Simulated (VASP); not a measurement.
# AgCl (Fm-3m) in VASP: single point with LDA

Aim: the single point of AgCl with LDA.

Program: VASP 6.6.1. These are calculated values, not measurements. Logs are shortened: lines on timing, memory, paths and dates and some standing lists are left out, and cuts for length are marked.

## Step 1: The cell of the first run

It takes space group Fm-3m (No. 225, cubic). Conventional cell: a = 5.545 Å, b = 5.545 Å, c = 5.545 Å, α = 90.00°, β = 90.00°, γ = 90.00°. Within 3.7 Å of Ag (site symmetry m-3m) lie 6 Cl at 2.77 Å. Within 3.7 Å of Cl (site symmetry m-3m) lie 6 Ag at 2.77 Å.

## Step 2: Single point, LDA

File INCAR:

```
SYSTEM = AgCl
PREC = Accurate
ENCUT = 500
EDIFF = 1E-6
ISMEAR = 0
SIGMA = 0.1
LREAL = .False.
LASPH = .True.
NELM = 120
ALGO = Normal
ISIF = 2
LWAVE = .False.
LCHARG = .True.
LELF = .True.
LVHAR = .True.
NBANDS = 16
GGA_COMPAT = .False.
```

File KPOINTS:

```
regular mesh
0
Gamma
  6 6 6
  0 0 0
```

File POSCAR:

```
AgCl
1.0
    0.0000000000      2.7726630000      2.7726630000
    2.7726630000      0.0000000000      2.7726630000
    2.7726630000      2.7726630000      0.0000000000
Ag Cl
1 1
Direct
    0.0000000000      0.0000000000      0.0000000000
    0.5000000000      0.5000000000      0.5000000000
```

Potentials or basis: VASP PAW LDA potentials, release 64 (Ag, Cl).

The run is started by

```console
$ cat potpaw_LDA.64/Ag/POTCAR potpaw_LDA.64/Cl/POTCAR > POTCAR
$ mpirun -np 1 vasp_std > vasp.out
```

OUTCAR:

```text
SYSTEM = AgCl
   PREC = Accurate
   ENCUT = 500
   EDIFF = 1E-6
   ISMEAR = 0
   LREAL = .False.
   LASPH = .True.
   NELM = 120
   ISIF = 2

 ion  position               nearest neighbor table
   1  0.000  0.000  0.000-   2 2.77   2 2.77   2 2.77   2 2.77   2 2.77   2 2.77
   2  0.500  0.500  0.500-   1 2.77   1 2.77   1 2.77   1 2.77   1 2.77   1 2.77

  LATTYP: Found a face centered cubic cell.
 ALAT       =     5.5453260000

  Lattice vectors:

 A1 = (   0.0000000000,   2.7726630000,   2.7726630000)
 A2 = (   2.7726630000,   0.0000000000,   2.7726630000)
 A3 = (   2.7726630000,   2.7726630000,   0.0000000000)

Analysis of symmetry for initial positions (statically):
=====================================================================
 Subroutine PRICEL returns:
 Original cell was already a primitive cell.

 Routine SETGRP: Setting up the symmetry group for a
 face centered cubic supercell.

 Subroutine GETGRP returns: Found 48 space group operations
 (whereof 48 operations were pure point group operations)
 out of a pool of 48 trial point group operations.

The static configuration has the point symmetry O_h .

Analysis of symmetry for dynamics (positions and initial velocities):
=====================================================================
 Subroutine PRICEL returns:
 Original cell was already a primitive cell.

 Routine SETGRP: Setting up the symmetry group for a
 face centered cubic supercell.

 Subroutine GETGRP returns: Found 48 space group operations
 (whereof 48 operations were pure point group operations)
 out of a pool of 48 trial point group operations.

The dynamic configuration has the point symmetry O_h .

 Subroutine INISYM returns: Found 48 space group operations
 (whereof 48 operations are pure point group operations),
 and found     1 'primitive' translations

----------------------------------------------------------------------------------------

                                     Primitive cell

  volume of cell :      42.6306

  direct lattice vectors                    reciprocal lattice vectors
     0.000000000  2.772663000  2.772663000    -0.180332049  0.180332049  0.180332049
     2.772663000  0.000000000  2.772663000     0.180332049 -0.180332049  0.180332049
     2.772663000  2.772663000  0.000000000     0.180332049  0.180332049 -0.180332049

  length of vectors
     3.921137618  3.921137618  3.921137618     0.312344271  0.312344271  0.312344271

  position of ions in fractional coordinates (direct lattice)
     0.000000000  0.000000000  0.000000000
     0.500000000  0.500000000  0.500000000

  ion indices of the primitive-cell ions
   primitive index   ion index
[... 68 lines left out ...]
   NSW    =      0    number of steps for IOM
   IBRION =     -1    ionic relax: 0-MD 1-quasi-New 2-CG
   NFREE  =      0    steps in history (QN), initial steepest desc. (CG)
   ISIF   =      2    stress and relaxation
   ISYM   =      2    0-nonsym 1-usesym 2-fastsym
   POTIM  = 0.5000    time-step for ionic-motion
   TEBEG  =    0.0;   TEEND  =   0.0 temperature during run
   PSTRESS=    0.0 pullay stress
   NELECT =      18.0000    total number of electrons
   NUPDOWN=      -1.0000    fix difference up-down
   EMIN   =  10.00;   EMAX   =-10.00  energy-range for DOS
   EFERMI =   0.00;   METHOD = LEGACY
   ISMEAR =     0;   SIGMA  =   0.10  broadening in eV -4-tet -1-fermi 0-gaus
   EFERMI_NEDOS =   21; number of points for ismear=-14 and -15
   IALGO  =     38    algorithm
   IMIX   =      4    mixing-type and parameters
     AMIX     =   0.40;   BMIX     =  1.00
     AMIX_MAG =   1.60;   BMIX_MAG =  1.00
  volume/ion in A,a.u.               =      21.32       143.84
  Fermi-wavevector in a.u.,A,eV,Ry     =   1.228170  2.320905 20.523058  1.508402
  Thomas-Fermi vector in A             =   2.363106
   LORBIT       =      0    0 simple, 1 ext, 2 COOP (PROOUT), +10 PAW based schemes
   GGA     = CA    functional components
   LHFCALC =     F    Hartree Fock is set to
   AEXX    =    0.0000 exact exchange contribution
   IVDW    =     0    specifies the selected vdW correction
   LEPSILON=     F    determine dielectric tensor
   LRPA    =     F    only Hartree local field effects (RPA)
 non-spin polarized calculation
 Gauss-broadening in eV      SIGMA  =   0.10
  energy-cutoff  :      500.00
  volume of cell :       42.63
 maximum number of plane-waves:      1106
 NGX is ok and might be reduce to    30

 number of electron      18.0000005 magnetization

 Free energy of the ion-electron system (eV)
  ---------------------------------------------------
  ext. energy  EPLUGINS =         0.00000000
  ---------------------------------------------------
  free energy    TOTEN  =        -6.71213811 eV

  energy without entropy =       -6.71213806  energy(sigma->0) =       -6.71213809

 E-fermi :   3.9218     XC(G=0): -10.4424

 val. band max:        3.5852466964   @ k =   0.5000   0.0000   0.0000
 cond. band min:       4.2266845053   @ k =   0.0000   0.0000   0.0000
 fundamental gap:      0.6414378090
 Fermi energy:         3.9217523052

 k-point     1 :       0.0000    0.0000    0.0000
  band No.  band energies     occupation
      1     -11.4649      2.00000
      2       1.0616      2.00000
      3       1.0616      2.00000
      4       1.0616      2.00000
      5       1.1000      2.00000
      6       1.1000      2.00000
[... 281 lines left out ...]
      3      -0.4735      2.00000
      4      -0.1780      2.00000
      5       1.3543      2.00000
      6       1.5516      2.00000
[... 8 lines left out ...]
     15      17.7646      0.00000
     16      18.7403      0.00000

------------------------ aborting loop because EDIFF is reached ----------------------------------------

  FORCE on cell =-STRESS in cart. coord.  units (eV):
  Direction    XX          YY          ZZ          XY          YZ          ZX
  --------------------------------------------------------------------------------------
  -------------------------------------------------------------------------------------
  Total       -1.4744252     -1.4744252     -1.4744252      0.0000000      0.0000000     -0.0000000
  in kB      -55.4130512    -55.4130512    -55.4130512      0.0000000      0.0000000     -0.0000000
  external PRESSURE =     -55.4130512 kB  Pullay stress =       0.0000000 kB

 VOLUME and BASIS-vectors are now :
 -----------------------------------------------------------------------------
  energy-cutoff  :      500.00
  volume of cell :       42.63
      direct lattice vectors                 reciprocal lattice vectors
     0.000000000  2.772663000  2.772663000    -0.180332049  0.180332049  0.180332049
     2.772663000  0.000000000  2.772663000     0.180332049 -0.180332049  0.180332049
     2.772663000  2.772663000  0.000000000     0.180332049  0.180332049 -0.180332049

 POSITION                                       TOTAL-FORCE (eV/Angst)
 -----------------------------------------------------------------------------------
      0.00000      0.00000      0.00000         0.000000     -0.000000     -0.000000
      2.77266      2.77266      2.77266        -0.000000      0.000000      0.000000
 -----------------------------------------------------------------------------------
    total drift:                               -0.000000      0.000000      0.000000

  FREE ENERGIE OF THE ION-ELECTRON SYSTEM (eV)
  ---------------------------------------------------
  free  energy   TOTEN  =        -6.7121381106 eV

  energy  without entropy=       -6.7121380603  energy(sigma->0) =       -6.71213809
```

OSZICAR:

```text
N       E                     dE             d eps       ncg     rms          rms(c)
DAV:   1     0.963997418275E+02    0.96400E+02   -0.84464E+03   528   0.987E+02
DAV:   2    -0.338251464537E+01   -0.99782E+02   -0.92310E+02   608   0.216E+02
DAV:   3    -0.685142001583E+01   -0.34689E+01   -0.34599E+01   688   0.425E+01
DAV:   4    -0.687541616238E+01   -0.23996E-01   -0.23994E-01   600   0.374E+00
DAV:   5    -0.687573384746E+01   -0.31769E-03   -0.31768E-03   672   0.425E-01    0.635E+00
DAV:   6    -0.672159785476E+01    0.15414E+00   -0.24417E-01   664   0.662E+00    0.422E+00
DAV:   7    -0.671496520919E+01    0.66326E-02   -0.60842E-02   592   0.165E+00    0.192E+00
DAV:   8    -0.671223356803E+01    0.27316E-02   -0.41769E-03   568   0.581E-01    0.247E-01
DAV:   9    -0.671212899793E+01    0.10457E-03   -0.25383E-04   664   0.232E-01    0.421E-02
DAV:  10    -0.671213812642E+01   -0.91285E-05   -0.27514E-05   632   0.448E-02    0.140E-02
DAV:  11    -0.671213811060E+01    0.15820E-07   -0.26293E-07   424   0.408E-03
   1 F= -.67121381E+01 E0= -.67121381E+01  d E =-.502613E-07
```

Wall time 16 s (1 thread of Intel Xeon (Emerald Rapids), shared host); peak memory 0.15 GiB.

What came out:

```
Free energy            : -6.7121 eV
Pressure               : -5.5 GPa
Band gap on the k mesh : 0.64 eV (least direct gap 2.95 eV)
```

Caveat: the cell stands under tension; semilocal functionals underestimate gaps, and a narrow one can read as zero.
